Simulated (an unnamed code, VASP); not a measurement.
# Cs3H: VASP beside the unnamed code

```xyz
8
Lattice="8.4626 0.0000 0.0000 0.0000 8.4626 0.0000 0.0000 0.0000 8.4626" Properties=species:S:1:pos:R:3 pbc="T T T"
Cs    2.1157    0.0000    4.2313
Cs    4.2313    6.3470    0.0000
Cs    6.3470    0.0000    4.2313
Cs    4.2313    2.1157    0.0000
Cs    0.0000    4.2313    6.3470
Cs    0.0000    4.2313    2.1157
H     0.0000    0.0000    0.0000
H     4.2313    4.2313    4.2313
```

Change from the starting cell: species swapped into the Ta3Sn type (Pm-3n, No. 223).

Alike in both runs: functional PBE; k mesh 6 × 6 × 6; occupations gaussian, width 0.1 eV; no spin polarisation.

The unnamed code relaxed the structure, and its values are those at the end. VASP's run is a single point on that final structure, the one shown.

|  | VASP | unnamed code |
| --- | --- | --- |
| version | VASP 6.6.1 | unnamed code |
| potentials or method | VASP PAW PBE potentials, release 64 (Cs_sv, H) | scalar-relativistic, plane waves, PAW |
| plane-wave cutoff (eV) | 520 | 420 |
| valence electrons in the cell | 56 | 56 |

```tsv
	VASP	unnamed code	unnamed code less VASP
gap on the k mesh at the Fermi level (eV)	none	none	-
pressure (GPa)	0.0	0.0	+0.01
```

A gap of «none» marks a metal or a gap that the smearing closes.

Spin-orbit coupling is off throughout.

Cost of the runs:

- unnamed code: 100 s of wall time on 1 thread of an Intel Xeon Platinum 8488C (Sapphire Rapids), started by `dft run input.yaml --threads 1 --pin off --max-ram 2048MiB --backend cpu --events-out ev --progress --plain --runs-dir out`.

Each run was timed once on a host shared with other jobs, which can slow it. The unnamed code's time covers its whole relaxation, of 4 steps. The unnamed code was a development build.
